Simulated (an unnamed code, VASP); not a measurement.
**Two plane-wave programs on InSe**

```
CELL_PARAMETERS angstrom
3.94998 0.00000 0.00000
-1.97499 3.42078 0.00000
0.00000 0.00000 30.31000
ATOMIC_POSITIONS crystal
Se 0.66667 0.33333 0.25562
Se 0.66667 0.33333 0.43202
In 0.33333 0.66667 0.29851
In 0.33333 0.66667 0.38927
```

Alike in both runs: task single point; functional PBEsol; dispersion D3(BJ); k mesh 12 × 12 × 1; occupations gaussian, width 0.04 eV; no spin polarisation.

|  | VASP | unnamed code |
| --- | --- | --- |
| version | VASP 6.6.1 | unnamed code |
| potentials or method | VASP PAW PBE potentials, release 64 (Se, In_d), cutoff 400 eV | scalar-relativistic, plane waves, PAW |
| valence electrons in the cell | 38 | 58 |

The unnamed code gave:

| Item | Value |
| --- | --- |
| gap on the k mesh at the Fermi level (eV) | 1.84 |
| least direct gap on the mesh (eV) | 1.92 |
| rms of the force components (eV/Å) | 0.013 |

Question: Which values does VASP return?

Answer: gap on the k mesh at the Fermi level (eV): 1.83; least direct gap on the mesh (eV): 1.91; rms of the force components (eV/Å): 0.022.

VASP's potentials were made for PBE, not for PBEsol, and the unnamed code warns of the same on its side. VASP's potentials hold 38 valence electrons a cell and the unnamed code's 58, so a difference there can come from the potentials and not from the codes.

Run times:

- unnamed code: 18 s of wall time on 2 threads of an AMD EPYC 7R43 (Zen 3), started by `dft run input.yaml --threads 2 --pin off --max-ram 5120MiB --backend cpu --events-out ev --progress --plain --runs-dir out`.

Each run was timed once on a host shared with other jobs, which can slow it. A run may also have computed things that aren't shown. The unnamed code was a development build.
